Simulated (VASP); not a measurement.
## CoSi: single point with PBE

CoSi:

```
Co Si
1.0
     2.63467    0.00000    0.00000
     0.00000    2.63467    0.00000
     0.00000    0.00000    2.63467
Co Si
1 1
Direct
  0.00000 0.00000 0.00000
  0.50000 0.50000 0.50000
```

```yaml
Program: VASP 6.6.1
Task: single point
Functional: PBE
Potentials_or_basis: VASP PAW PBE potentials, release 64 (Co, Si)
Cutoff: 520 eV
k_mesh: 14 × 14 × 14
Occupations: fermi-dirac, width 0.03 eV
Spin: no spin polarisation
Dipole_correction: no
Further_INCAR_settings: ALGO = Normal; EDIFF = 1e-06; NBANDS = 14
```

```yaml
Pressure: 49.6 GPa
Band_gap_on_the_k_mesh: zero (an odd number of electrons rules out a gap without spin polarisation)
```

Levels at points of the mesh, in eV from the Fermi level:
```tsv
k point	band 4	band 5	band 6	band 7	band 8	band 9	band 10	band 11
(0.00, 0.00, 0.00)	-1.56	-1.56	-1.56	3.56	3.56	3.56	8.07	8.07
(0.50, 0.00, 0.00)	-3.14	-3.14	-1.35	-0.18	6.46	9.72	9.72	10.13
(0.50, 0.50, 0.00)	-4.79	-2.63	-2.63	-0.57	2.43	2.45	9.58	14.87
(0.50, 0.50, 0.50)	-0.55	-0.51	-0.51	1.12	1.12	1.12	4.42	4.42
```

It took 19 s on 1 thread of Intel(R) Xeon(R) Platinum 8259CL CPU @ 2.50GHz (Skylake/Cascade Lake), with other jobs on the host, peak memory 0.15 GiB.

Caveat: the cell stands under pressure; the run has no spin polarisation. Spin polarisation is off, so any magnetic state and its effect on volume and gap are missing.
